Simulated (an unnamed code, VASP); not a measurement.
# Be2CdO3 in VASP and in the unnamed code

File INCAR:

```
SYSTEM = Be2CdO3
ALGO = Normal
EDIFF = 1E-7
EDIFFG = -0.08
ENCUT = 600
GGA = PE
GGA_COMPAT = .False.
IBRION = 2
ISIF = 3
ISMEAR = 0
LASPH = .True.
LCHARG = .False.
LREAL = .False.
LWAVE = .False.
NELM = 120
NELMIN = 4
NSW = 36
PREC = Accurate
SIGMA = 0.15
```

File KPOINTS:

```
k-points
0
Gamma
  4 4 2
  0 0 0
```

The input POSCAR:

```
Be2CdO3
1.0
    3.7597719500      0.0000000000      0.0000000000
   -1.8798859700      3.2560580200      0.0000000000
    0.0000000000      0.0000000000      5.9894376300
Be Cd O
2 1 3
Direct
    0.3333333300      0.6666666700      0.2521899900
    0.6666666700      0.3333333300      0.7478100100
    0.0000000000      0.0000000000      0.0000000000
    0.3333333300      0.6666666700      0.6439999900
    0.6666666700      0.3333333300      0.3560000100
    0.0000000000      0.0000000000      0.5000000000
```

Input for the unnamed code:

```yaml
crystal:
  lattice:
    - [3.75977195, 0.0, 0.0]
    - [-1.87988597, 3.25605802, 0.0]
    - [0.0, 0.0, 5.98943763]
  atoms:
    - { symbol: Be, position: [0.33333333, 0.66666667, 0.25218999] }
    - { symbol: Be, position: [0.66666667, 0.33333333, 0.74781001] }
    - { symbol: Cd, position: [0.0, 0.0, 0.0] }
    - { symbol: O, position: [0.33333333, 0.66666667, 0.64399999] }
    - { symbol: O, position: [0.66666667, 0.33333333, 0.35600001] }
    - { symbol: O, position: [0.0, 0.0, 0.5] }
basis:
  ecutwfc: 420
kpoints:
  mp_grid: { grid: [4, 4, 2] }
hamiltonian:
  xc: pbe
scf:
  occupations: { method: gaussian, width: 0.15 }
  lower_state_search: "off"
output:
  forces: true
  stress: true
  eigenvalues: true
relax:
  adjacent_minimum: "off"
  f_tol: 0.08
  max_steps: 16
  cell: { stress_tol: 0.8 }
```

Change from the starting cell: species swapped into the Li3PrBi2 type (P-3m1, No. 164).

Alike in both runs: task relaxation of cell and atoms; functional PBE; k mesh 4 × 4 × 2; occupations gaussian, width 0.15 eV; no spin polarisation.

|  | VASP | unnamed code |
| --- | --- | --- |
| version | VASP 6.6.1 | unnamed code |
| potentials or method | VASP PAW PBE potentials, release 64 (Be, Cd, O), cutoff 600 eV | scalar-relativistic, plane waves, PAW |
| valence electrons in the cell | 34 | 42 |

VASP gave:

- gap on the k mesh at the Fermi level, each at its own relaxed structure (eV): 1.76
- relaxed volume (Å³/atom): 8.41
- relaxed length of the cell vector where the two differ most in proportion (Å): 2.817

Problem. Which values does the unnamed code return?

Solution. gap on the k mesh at the Fermi level, each at its own relaxed structure (eV): 1.80; relaxed volume (Å³/atom): 8.38; relaxed length of the cell vector where the two differ most in proportion (Å): 2.808.

VASP's potentials hold 34 valence electrons a cell and the unnamed code's 42, so a difference there can come from the potentials and not from the codes.

The k mesh is coarse, so the values compare programs but aren't converged. Noted on VASP's run: the volume moved by over 15 %.

How long it took:

- unnamed code: 23 s of wall time on 1 thread of an Intel Xeon Platinum 8259CL (Skylake/Cascade Lake), started by `dft run input.yaml --threads 1 --pin off --max-ram 2560MiB --backend cpu --events-out ev --progress --plain --runs-dir out`.

Each time is that of a single run on a shared host, so it is rough. The unnamed code's time covers its whole relaxation, of 16 steps. The unnamed code was a development build. These times show the scale of the cost.
